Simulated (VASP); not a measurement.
# Al4Cu2H in VASP: a series of runs

The runs below take Al4Cu2H through single point, with PBE.

Everything below comes from runs of VASP 6.6.1. Logs are shortened: lines on timing, memory, paths and dates and some standing lists are left out, and cuts for length are marked.

### Step 1. The cell of the first run

The cell holds a slab with vacuum, 7 atoms: a = 4.089 Å, b = 4.089 Å, c = 20.361 Å, α = 90.00°, β = 90.00°, γ = 60.00°.

### Step 2. Single point, PBE

The input, INCAR:

```
  PREC = Accurate
  ENCUT = 520
  EDIFF = 1E-6
  ISMEAR = 0
  SIGMA = 0.1
  LREAL = F
  LASPH = T
  NELM = 60
  ALGO = Normal
  ISIF = 2
  LWAVE = F
  LCHARG = T
  LDIPOL = T
  IDIPOL = 3
  DIPOL = 0.5 0.5 0.345
  GGA = PE
  LELF = T
  LVHAR = T
  LVACPOTAV = T
  NBANDS = 26
```

The input, KPOINTS:

```
Automatic mesh
0
Gamma
  9 9 1
```

The input, POSCAR:

```
Al4Cu2H
1.0
    4.0889418899      0.0000000000      0.0000000000
    2.0442840433      3.5412354524      0.0000000000
    0.0000000000      0.0000000000     20.3610078836
Al Cu H
4 2 1
Direct
    0.6667174561      0.6667174561      0.1964539291
    0.3334044385      0.3334044385      0.2784404877
    0.0000542489      0.0000542489      0.3605162434
    0.6667259434      0.6667259434      0.4351949537
    0.0000609473      0.0000609473      0.2374472084
    0.3333908767      0.3333908767      0.4027831442
    0.8889481657      1.5556148323      0.5049329075
```

Potentials or basis: VASP PAW PBE potentials, release 64 (Al, Cu, H).

On the command line:

```console
cat potpaw_PBE.64/Al/POTCAR potpaw_PBE.64/Cu/POTCAR potpaw_PBE.64/H/POTCAR > POTCAR
mpirun -np 1 vasp_std > vasp.out
```

OUTCAR:

```text
PREC = Accurate
   ENCUT = 520
   EDIFF = 1E-6
   ISMEAR = 0
   LREAL = F
   LASPH = T
   NELM = 60
   ISIF = 2
   GGA = PE

 ion  position               nearest neighbor table
   1  0.667  0.667  0.196-   5 2.50   5 2.50   5 2.50   2 2.89   2 2.89   2 2.89
   2  0.333  0.333  0.278-   5 2.50   5 2.50   5 2.50   6 2.53   1 2.89   1 2.89   1 2.89   3 2.89
                             3 2.89   3 2.89
   3  0.000  0.000  0.361-   5 2.51   6 2.51   6 2.51   6 2.51   4 2.81   4 2.81   4 2.81   2 2.89
                             2 2.89   2 2.89
   4  0.667  0.667  0.435-   7 1.62   6 2.45   6 2.45   6 2.45   3 2.81   3 2.81   3 2.81
   5  0.000  0.000  0.237-   1 2.50   2 2.50   1 2.50   2 2.50   1 2.50   2 2.50   3 2.51
   6  0.333  0.333  0.403-   4 2.45   4 2.45   4 2.45   3 2.51   3 2.51   3 2.51   2 2.53
   7  0.889  0.556  0.505-   4 1.62

  LATTYP: Found a base centered orthorhombic cell.
 ALAT       =     4.0891287873
 B/A-ratio  =     1.7319452535
 C/A-ratio  =     4.9793021797

  Lattice vectors:

 A1 = (  -2.0442840433,  -3.5412354524,   0.0000000000)
 A2 = (   4.0889418899,   0.0000000000,   0.0000000000)
 A3 = (   0.0000000000,   0.0000000000,  20.3610078836)

Analysis of symmetry for initial positions (statically):
=====================================================================
 Subroutine PRICEL returns:
 Original cell was already a primitive cell.

 Routine SETGRP: Setting up the symmetry group for a
 base centered orthorhombic supercell.

 Subroutine GETGRP returns: Found  1 space group operations
 (whereof  1 operations were pure point group operations)
 out of a pool of  8 trial point group operations.

The static configuration has the point symmetry C_1 .

Analysis of symmetry for dynamics (positions and initial velocities):
=====================================================================
 Subroutine PRICEL returns:
 Original cell was already a primitive cell.

 Routine SETGRP: Setting up the symmetry group for a
 base centered orthorhombic supercell.

 Subroutine GETGRP returns: Found  1 space group operations
 (whereof  1 operations were pure point group operations)
 out of a pool of  8 trial point group operations.

The dynamic configuration has the point symmetry C_1 .

 Subroutine INISYM returns: Found  1 space group operations
 (whereof  1 operations are pure point group operations),
 and found     1 'primitive' translations

----------------------------------------------------------------------------------------

                                     Primitive cell

  volume of cell :     294.8255

  direct lattice vectors                    reciprocal lattice vectors
     4.088941890  0.000000000  0.000000000     0.244562047 -0.141180754  0.000000000
     2.044284043  3.541235452  0.000000000     0.000000000  0.282387323  0.000000000
     0.000000000  0.000000000 20.361007884     0.000000000  0.000000000  0.049113482

  length of vectors
     4.088941890  4.088941890 20.361007884     0.282387323  0.282387323  0.049113482

  position of ions in fractional coordinates (direct lattice)
     0.666717456  0.666717456  0.196453929
     0.333404438  0.333404438  0.278440488
     0.000054249  0.000054249  0.360516243
     0.666725943  0.666725943  0.435194954
     0.000060947  0.000060947  0.237447208
     0.333390877  0.333390877  0.402783144
     0.888948166  0.555614832  0.504932907

  ion indices of the primitive-cell ions
   primitive index   ion index
                 1           1
                 2           2
                 3           3
                 4           4
                 5           5
                 6           6
                 7           7

----------------------------------------------------------------------------------------

 KPOINTS: Automatic mesh

Automatic generation of k-mesh.
 Grid dimensions read from file:
 generate k-points for:    9    9    1

 Generating k-lattice:

  Cartesian coordinates                     Fractional coordinates (reciprocal lattice)
     0.027173561 -0.015686750  0.000000000     0.111111111  0.000000000  0.000000000
     0.000000000  0.031376369  0.000000000     0.000000000  0.111111111  0.000000000
     0.000000000  0.000000000  0.049113482     0.000000000  0.000000000  1.000000000

  Length of vectors
     0.031376369  0.031376369  0.049113482

  Shift w.r.t. Gamma in fractional coordinates (k-lattice)
     0.000000000  0.000000000  0.000000000

 Subroutine IBZKPT returns following result:
 ===========================================

 Found     41 irreducible k-points:

 Following reciprocal coordinates:
            Coordinates               Weight
  0.000000  0.000000  0.000000      1.000000
  0.111111 -0.000000  0.000000      2.000000
  0.000000 -0.111111  0.000000      2.000000
  0.222222  0.000000  0.000000      2.000000
  0.000000 -0.222222  0.000000      2.000000
  0.333333  0.000000  0.000000      2.000000
[... 16 lines left out ...]
 -0.111111  0.111111  0.000000      2.000000
  0.222222  0.222222  0.000000      2.000000
 [... further k-points ...]
   k-points           NKPTS =     41   k-points in BZ     NKDIM =     41   number of bands    NBANDS=     26
   number of dos      NEDOS =    301   number of ions     NIONS =      7
   total plane-waves  NPLWV = 144000
   dimension x,y,z NGX =    30 NGY =   30 NGZ =  160
   dimension x,y,z NGXF=    60 NGYF=   60 NGZF=  320
   ions per type =               4   2   1
   NGX,Y,Z   is equivalent  to a cutoff of  12.20, 12.20, 13.06 a.u.
   NGXF,Y,Z  is equivalent  to a cutoff of  24.39, 24.39, 26.13 a.u.
 SYSTEM =  unknown system
   PREC   = accura    normal or accurate (medium, high low for compatibility)
   ISTART =      0    job   : 0-new  1-cont  2-samecut
   ICHARG =      2    charge: 1-file 2-atom 10-const
   ISPIN  =      1    spin polarized calculation?
   LNONCOLLINEAR =      F non collinear calculations
   LSORBIT =      F    spin-orbit coupling
   LASPH  =      T    aspherical Exc in radial PAW
   ENCUT  =  520.0 eV  38.22 Ry    6.18 a.u.   7.60  7.60 37.86*2*pi/ulx,y,z
   NELM   =     60;   NELMIN=  2; NELMDL= -5     # of ELM steps
   EDIFF  = 0.1E-05   stopping-criterion for ELM
   LREAL  =      F    real-space projection
   EDIFFG = 0.1E-04   stopping-criterion for IOM
   NSW    =      0    number of steps for IOM
   IBRION =     -1    ionic relax: 0-MD 1-quasi-New 2-CG
   NFREE  =      0    steps in history (QN), initial steepest desc. (CG)
   ISIF   =      2    stress and relaxation
   ISYM   =      2    0-nonsym 1-usesym 2-fastsym
   POTIM  = 0.5000    time-step for ionic-motion
   TEBEG  =    0.0;   TEEND  =   0.0 temperature during run
   PSTRESS=    0.0 pullay stress
   NELECT =      35.0000    total number of electrons
   NUPDOWN=      -1.0000    fix difference up-down
   EMIN   =  10.00;   EMAX   =-10.00  energy-range for DOS
   EFERMI =   0.00;   METHOD = LEGACY
   ISMEAR =     0;   SIGMA  =   0.10  broadening in eV -4-tet -1-fermi 0-gaus
   EFERMI_NEDOS =   21; number of points for ismear=-14 and -15
   IALGO  =     38    algorithm
   IMIX   =      4    mixing-type and parameters
     AMIX     =   0.40;   BMIX     =  1.00
     AMIX_MAG =   1.60;   BMIX_MAG =  1.00
  volume/ion in A,a.u.               =      42.12       284.23
  Fermi-wavevector in a.u.,A,eV,Ry     =   0.804592  1.520459  8.807986  0.647369
  Thomas-Fermi vector in A             =   1.912678
   LORBIT       =      0    0 simple, 1 ext, 2 COOP (PROOUT), +10 PAW based schemes
   GGA     = PE    functional components
   LHFCALC =     F    Hartree Fock is set to
   AEXX    =    0.0000 exact exchange contribution
   IVDW    =     0    specifies the selected vdW correction
   LEPSILON=     F    determine dielectric tensor
   LRPA    =     F    only Hartree local field effects (RPA)
 non-spin polarized calculation
 Gauss-broadening in eV      SIGMA  =   0.10
  energy-cutoff  :      520.00
  volume of cell :      294.83
 maximum number of plane-waves:      7989
   NGX = 15   NGY = 15   NGZ = 75

 number of electron      34.9999971 magnetization

 dipolmoment           0.000000      0.000000      0.110909 electrons x Angstroem

 Free energy of the ion-electron system (eV)
  ---------------------------------------------------
  ext. energy  EPLUGINS =         0.00000000
  ---------------------------------------------------
  free energy    TOTEN  =       -24.54827664 eV

  energy without entropy =      -24.53458618  energy(sigma->0) =      -24.54143141

 E-fermi :  -0.6871     XC(G=0):  -4.3842

 val. band max:       -0.6916531832   @ k =  -0.3333   0.2222   0.0000
 cond. band min:      -0.6536917571   @ k =  -0.3333   0.1111   0.0000
 fundamental gap:      0.0379614261
 Fermi energy:        -0.6870670496

 k-point     1 :       0.0000    0.0000    0.0000
  band No.  band energies     occupation
      1     -10.2504      2.00000
      2      -8.7446      2.00000
      3      -6.0061      2.00000
      4      -4.9612      2.00000
      5      -4.9154      2.00000
      6      -4.8642      2.00000
[... 18 lines left out ...]
     25       3.0088      0.00000
     26       3.5459      0.00000

 k-point     2 :       0.1111   -0.0000    0.0000
  band No.  band energies     occupation
      1     -10.1053      2.00000
      2      -8.5998      2.00000
      3      -5.9499      2.00000
      4      -5.0295      2.00000
      5      -4.8964      2.00000
      6      -4.8864      2.00000
[... 18 lines left out ...]
     25       3.9849      0.00000
[... 608 lines left out ...]
     25       3.9732      0.00000
     26       4.1424      0.00000

 k-point    24 :       0.2222    0.2222    0.0000
  band No.  band energies     occupation
      1      -9.6742      2.00000
      2      -8.1735      2.00000
      3      -5.8229      2.00000
      4      -5.2164      2.00000
      5      -4.9229      2.00000
      6      -4.8283      2.00000
[... 18 lines left out ...]
     25       4.0161      0.00000
     26       4.4884      0.00000

 [... further k-points ...]

------------------------ aborting loop because EDIFF is reached ----------------------------------------

  FORCE on cell =-STRESS in cart. coord.  units (eV):
  Direction    XX          YY          ZZ          XY          YZ          ZX
  --------------------------------------------------------------------------------------
  -------------------------------------------------------------------------------------
  Total        1.0602013      0.8160318     -1.6611679     -0.2086374     -0.2719638      0.4708831
  in kB        5.7614778      4.4345817     -9.0273254     -1.1338031     -1.4779397      2.5589316
  external PRESSURE =       0.3895780 kB  Pullay stress =       0.0000000 kB

 VOLUME and BASIS-vectors are now :
 -----------------------------------------------------------------------------
  energy-cutoff  :      520.00
  volume of cell :      294.83
      direct lattice vectors                 reciprocal lattice vectors
     4.088941890  0.000000000  0.000000000     0.244562047 -0.141180754  0.000000000
     2.044284043  3.541235452  0.000000000     0.000000000  0.282387323  0.000000000
     0.000000000  0.000000000 20.361007884     0.000000000  0.000000000  0.049113482

 POSITION                                       TOTAL-FORCE (eV/Angst)
 -----------------------------------------------------------------------------------
      4.08913      2.36100      4.00000        -0.024543      0.014420      0.727668
      2.04484      1.18066      5.66933        -0.074936      0.042956     -0.335921
      0.00033      0.00019      7.34047        -0.000567      0.000327      0.129117
      4.08918      2.36103      8.86101         0.037488     -0.021517      0.000701
      0.00037      0.00022      4.83466        -0.019845      0.011483     -0.200792
      2.04476      1.18062      8.20107         0.040794     -0.023665     -0.321285
      4.77069      1.96756     10.28094         0.041610     -0.024005      0.000512
 -----------------------------------------------------------------------------------
    total drift:                               -0.000162      0.000203     -0.002235

  FREE ENERGIE OF THE ION-ELECTRON SYSTEM (eV)
  ---------------------------------------------------
  free  energy   TOTEN  =       -24.5482766365 eV

  energy  without entropy=      -24.5345861787  energy(sigma->0) =      -24.54143141

 vacuum level on the upper side and lower side of the slab         4.475         3.089
```

It took 7.9 min on 1 thread of Intel Xeon Platinum 8488C (Sapphire Rapids), shared host; peak memory 0.54 GiB.

What came out:

| Quantity | Value |
| --- | --- |
| Free energy | -24.5483 eV |
| Largest force | 0.728 eV/Å |
| Band gap on the k mesh | zero (an odd number of electrons rules out a gap without spin polarisation) |

Forces on the atoms (eV/Å):
```
Al  -0.025  0.014  0.728
Al  -0.075  0.043 -0.336
Al  -0.001  0.000  0.129
Al   0.037 -0.022  0.001
Cu  -0.020  0.011 -0.201
Cu   0.041 -0.024 -0.321
H    0.042 -0.024  0.001
```

Levels at points of the mesh, in eV from the Fermi level:
```
           k point  band 14  band 15  band 16  band 17  band 18  band 19  band 20  band 21  band 22  band 23
(0.00, 0.00, 0.00)    -2.35     0.37     1.27     1.29     2.31     2.39     3.02     3.46     3.46     3.58
```

### Step 3. Single point, PBE

The input, INCAR:

```
  PREC = Accurate
  ENCUT = 520
  EDIFF = 1E-6
  ISMEAR = 0
  SIGMA = 0.1
  LREAL = F
  LASPH = T
  NELM = 60
  ALGO = Normal
  ISIF = 2
  LWAVE = F
  LCHARG = F
  LDIPOL = T
  IDIPOL = 3
  DIPOL = 0.5 0.5 0.341
  GGA = PE
  NBANDS = 26
```

The input, KPOINTS:

```
regular mesh
0
Gamma
  9 9 1
```

POSCAR: that of step 2 with these lines changed.

```diff
@@ -14,2 +14,2 @@
     0.3333908767      0.3333908767      0.4027831442
-    0.8889481657      1.5556148323      0.5049329075
+    1.1111703879      1.4445037212      0.4766843717
```

Potentials or basis: VASP PAW PBE potentials, release 64 (Al, Cu, H).

On the command line:

```console
cat potpaw_PBE.64/Al/POTCAR potpaw_PBE.64/Cu/POTCAR potpaw_PBE.64/H/POTCAR > POTCAR
mpirun -np 1 vasp_std > vasp.out
```

Run time: 11 min. Hardware: 1 thread of Intel Xeon Platinum 8488C (Sapphire Rapids), shared host; peak memory 0.54 GiB.

It converged, with:

- Free energy: -24.7455 eV
- Largest force: 0.559 eV/Å
- Band gap on the k mesh: zero (an odd number of electrons rules out a gap without spin polarisation)

Forces on the atoms (eV/Å):
```
Al  -0.019  0.012  0.519
Al  -0.073  0.042 -0.127
Al  -0.101  0.058 -0.351
Al   0.198 -0.114 -0.324
Cu  -0.055  0.032 -0.273
Cu   0.071 -0.041  0.553
H   -0.021  0.012  0.003
```

Levels at points of the mesh, in eV from the Fermi level:
```
           k point  band 16  band 17  band 18  band 19  band 20  band 21
(0.00, 0.00, 0.00)     1.14     1.30     1.82     2.24     3.06     3.25
```

### Step 4. Single point, PBE

The input, INCAR:

```
PREC     = Accurate       # precision mode
ENCUT    = 520            # plane-wave cutoff, eV
EDIFF    = 1E-6           # SCF threshold, eV
ISMEAR   = 0              # smearing method
SIGMA    = 0.1            # smearing width, eV
LREAL    = F              # projectors in reciprocal space
LASPH    = T              # aspherical terms in the spheres
NELM     = 80             # most SCF steps
ALGO     = Fast           # electronic algorithm
ISIF     = 2              # what is computed and relaxed
LWAVE    = F              # write WAVECAR
LCHARG   = F              # write CHGCAR
LDIPOL   = T            
IDIPOL   = 3            
DIPOL    = 0.5 0.5 0.340
GGA      = PE             # functional
NBANDS   = 26             # bands
```

KPOINTS is that of step 3.

POSCAR: that of step 3 with these lines changed.

```diff
@@ -14,2 +14,2 @@
     0.3333908767      0.3333908767      0.4027831442
-    1.1111703879      1.4445037212      0.4766843717
+    1.2222814990      1.5556148323      0.4720488343
```

On the command line:

```console
cat potpaw_PBE.64/Al/POTCAR potpaw_PBE.64/Cu/POTCAR potpaw_PBE.64/H/POTCAR > POTCAR
mpirun -np 1 vasp_std > vasp.out
```

Wall time 18 min (1 thread of Oxide Virtual Turin-like, shared host); peak memory 0.51 GiB.

Results (log left out):

| Quantity | Value |
| --- | --- |
| Free energy | -24.6057 eV |
| Largest force | 0.565 eV/Å |
| Band gap on the k mesh | zero (an odd number of electrons rules out a gap without spin polarisation) |

Forces on the atoms (eV/Å):
```
Al   0.000 -0.014  0.548
Al   0.000  0.086 -0.185
Al   0.000  0.176 -0.427
Al   0.000 -0.114 -0.247
Cu   0.000  0.076 -0.271
Cu   0.000 -0.132  0.549
H    0.000 -0.077  0.034
```

Levels at points of the mesh, in eV from the Fermi level:
```
           k point  band 15  band 16  band 17  band 18  band 19  band 20  band 21  band 22
(0.00, 0.00, 0.00)     0.42     0.97     1.20     1.85     1.96     2.59     3.09     3.15
```

### Step 5. Summary

| cell | gap on the mesh (eV) | largest force (eV/Å) |
| --- | --- | --- |
| as given, atomic positions A | none | 0.73 |
| as given, atomic positions B | none | 0.56 |
| as given, atomic positions C | none | 0.56 |

Alike in all rows: task single point; level PBE; potentials or basis VASP PAW PBE potentials, release 64 (Al, Cu, H); no spin polarisation; k mesh 9 × 9 × 1; cutoff (eV) 520; smearing gaussian 0.1 eV.

Absolute energies hang on the potentials; compare differences alone.

The gap in the log of VASP goes by the Fermi energy; the results here count the filled bands.